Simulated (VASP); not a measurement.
Crystal: NaCl.

```xyz
2
Lattice="3.5069 0.0000 0.0000 0.0000 3.5069 0.0000 0.0000 0.0000 3.5069" Properties=species:S:1:pos:R:3 pbc="T T T"
Na    0.0000    0.0000    0.0000
Cl    1.7534    1.7534    1.7534
```

Base run:

- Program: VASP 6.6.1
- Functional: r2SCAN
- Potentials or basis: VASP PAW PBE potentials, release 64 (Na_pv, Cl)
- Cutoff: 550 eV
- k mesh: 6 × 6 × 6
- Occupations: gaussian, width 0.05 eV
- Spin: no spin polarisation

Its results: band gap on the k mesh 4.80 eV (least direct gap 5.30 eV); pressure -1.3 GPa.

Problem. The run is repeated on the same cell with these changes: functional from r2SCAN to PBE; cutoff from 550 eV to 500 eV. What comes out?

Solution. Band gap on the k mesh 3.96 eV (least direct gap 4.45 eV); pressure -0.1 GPa.

Caveats: the PAW data sets were made with another functional, which shifts forces and pressure a little (at least some runs).

A k mesh can miss the band edges.

Wall time of the runs with 2 atoms in the input: PBE single point, 7.8 s; r2SCAN single point, 34 s. They ran on one MPI rank of Intel Xeon Platinum 8488C (Sapphire Rapids). Launch command: `mpirun -np 1 vasp_std > vasp.out`. Each time covers all that its run computed. The hosts were shared with other jobs.
